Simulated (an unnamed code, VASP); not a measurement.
# InSe: VASP beside the unnamed code

```
In Se
1.0
     4.04733    0.00000    0.00000
    -2.02366    3.50509    0.00000
     0.00000    0.00000   18.05206
In Se
4 4
Cartesian
  0.0000 2.3367 1.3971
  0.0000 2.3367 16.6550
  0.0000 0.0000 7.6289
  0.0000 0.0000 10.4231
  0.0000 2.3367 6.3721
  0.0000 2.3367 11.6800
  2.0237 1.1684 2.6537
  2.0237 1.1684 15.3984
```

Alike in both runs: task relaxation of cell and atoms; functional revPBE; dispersion D3(BJ); k mesh 8 × 8 × 2; occupations fermi-dirac, width 0.05 eV; no spin polarisation.

```csv
,VASP,unnamed code
version,VASP 6.6.1,unnamed code
potentials or method,"VASP PAW PBE potentials, release 64 (In_d, Se)",unnamed-code PAW
plane-wave cutoff (eV),600,420
valence electrons in the cell,76,116
```

VASP gave:

```
gap on the k mesh at the Fermi level, each at its own relaxed structure (eV)  : 0.38
relaxed volume (Å³/atom)                                                      : 28.74
relaxed length of the cell vector where the two differ most in proportion (Å) : 16.418
```

Question: Estimate the unnamed code's values.

Answer: gap on the k mesh at the Fermi level, each at its own relaxed structure (eV): 0.39; relaxed volume (Å³/atom): 28.69; relaxed length of the cell vector where the two differ most in proportion (Å): 16.403.

VASP's potentials were made for PBE, not for revPBE. VASP's potentials hold 76 valence electrons a cell and the unnamed code's 116, so a difference there can come from the potentials and not from the codes.

Noted on the unnamed code's run: the plane-wave basis is chosen anew once the cell has moved, so the energies of steps on either side of that aren't comparable.

Run times:

|  | VASP | unnamed code |
| --- | --- | --- |
| wall time | not given | 69 s |
| run on | 1 core | 4 threads |
| processor | Intel Xeon Platinum 8488C (Sapphire Rapids) | Arm Neoverse V1 |
| launch command | `mpirun -np 1 vasp_std > vasp.out` | `dft run input.yaml --threads 4 --pin off --max-ram 11264MiB --backend cpu --events-out ev --progress --plain --runs-dir out` |

Each run was timed once on a host shared with other jobs, which can slow it. The unnamed code's time covers its whole relaxation, of 7 steps. The unnamed code was a development build. These times show the scale of the cost.
